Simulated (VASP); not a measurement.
A run of VASP 6.6.1:

File INCAR:

```
  PREC = Accurate
  ENCUT = 600
  EDIFF = 1E-6
  ISMEAR = -1
  SIGMA = 0.05
  LREAL = False
  LASPH = True
  NELM = 120
  ALGO = Normal
  ISIF = 2
  LWAVE = False
  LCHARG = True
  GGA = PS
  IVDW = 12
  LELF = True
  LVHAR = True
  NBANDS = 14
  GGA_COMPAT = False
```

File KPOINTS:

```
regular mesh
0
Gamma
  7 7 7
```

Contents of POSCAR:

```
HfN
1.0
    0.0000000000      2.2366268473      2.2366268473
    2.2366268473      0.0000000000      2.2366268473
    2.2366268473      2.2366268473      0.0000000000
Hf N
1 1
Direct
    0.0000000000      0.0000000000      0.0000000000
    0.5000000000      0.5000000000      0.5000000000
```

Potentials or basis: VASP PAW PBE potentials, release 64 (Hf_pv, N).

Run with:

```sh
$ cat potpaw_PBE.64/Hf_pv/POTCAR potpaw_PBE.64/N/POTCAR > POTCAR
$ mpirun -np 1 vasp_std > vasp.out
```

Hardware: 1 thread of Intel(R) Xeon(R) Processor (Emerald Rapids) (shared host).

Q: How long does it take, and how much memory?

A: Run time: 17 s on 1 thread of Intel(R) Xeon(R) Processor (Emerald Rapids) (shared host), peak memory 0.17 GiB. Counts: scf iterations 13, k points 20.
